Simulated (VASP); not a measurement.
A run of VASP 6.6.1:

File INCAR:

```
SYSTEM = C31N
  PREC = Accurate
  ENCUT = 520
  EDIFF = 1E-7
  ISMEAR = -1
  SIGMA = 0.05
  LREAL = Auto
  LASPH = .True.
  NELM = 120
  ALGO = Normal
  ISIF = 2
  LWAVE = .False.
  LCHARG = .False.
  GGA = PE
  IBRION = 2
  NSW = 100
  EDIFFG = -0.002
  GGA_COMPAT = .False.
  NELMIN = 4
```

KPOINTS

```
regular mesh
0
Gamma
  2 2 2
  0 0 0
```

The input POSCAR:

```
C31N
1.0
   -3.5700000000      3.5700000000      3.5700000000
    3.5700000000     -3.5700000000      3.5700000000
    3.5700000000      3.5700000000     -3.5700000000
C N
31 1
Direct
    0.0035382000      0.0028150000      0.0058468000
    0.4982941000      0.2451932000      0.2479366000
    0.7471829000      0.5013285000      0.4969705000
    0.2467645000      0.4979186000      0.2469521000
    0.4990944000      0.7497317000      0.4987490000
    0.2473074000      0.2439944000      0.4988251000
    0.5023306000      0.5012118000      0.7543776000
    0.4999717000      0.4971751000      0.0016959000
    0.7474522000      0.7485432000      0.2500504000
    0.0008433000      0.7488486000      0.2494157000
    0.2550050000     -0.0015753000      0.4980866000
    0.7497592000      0.0048980000      0.2456971000
    0.0090046000      0.2562667000      0.5031223000
    0.7476076000      0.7513982000      0.5011496000
    0.0034113000     -0.0002784000      0.7541760000
    0.4977389000      0.0006213000      0.4945524000
    0.7488026000      0.2525622000      0.7487713000
    0.0017882000      0.2533241000      0.7466400000
    0.2471390000      0.4962958000     -0.0035925000
    0.7494412000      0.5007173000      0.7467844000
    0.0020112000      0.7513082000      0.0012408000
    0.7496959000      0.2514984000      0.0038334000
    0.0035603000      0.5018159000      0.2498361000
    0.0009073000      0.4980798000      0.4967290000
    0.2482856000      0.7477940000      0.7492753000
    0.5015253000      0.7543075000      0.7534573000
    0.7456666000      0.0002281000     -0.0021705000
    0.2484778000     -0.0019135000      0.7492529000
    0.5090546000      0.2564146000      0.0051004000
    0.2403102000      0.7481584000     -0.0022982000
    0.5064980000      0.0039059000      0.2590770000
    0.2533252000      0.2501989000      0.2538274000
```

Potentials or basis: VASP PAW PBE potentials, release 64 (C, N).

Launch:

```sh
$ cat potpaw_PBE.64/C/POTCAR potpaw_PBE.64/N/POTCAR > POTCAR
$ mpirun -np 1 vasp_std > vasp.out
```

Hardware: 1 thread of Intel Xeon 8259CL, with other jobs on the host.

Problem. Estimate the wall time of this run.

Solution. It took 97 min on 1 thread of Intel Xeon 8259CL (shared host), peak memory 0.36 GiB. Counts: scf iterations 198, k points 8, ion steps 35.
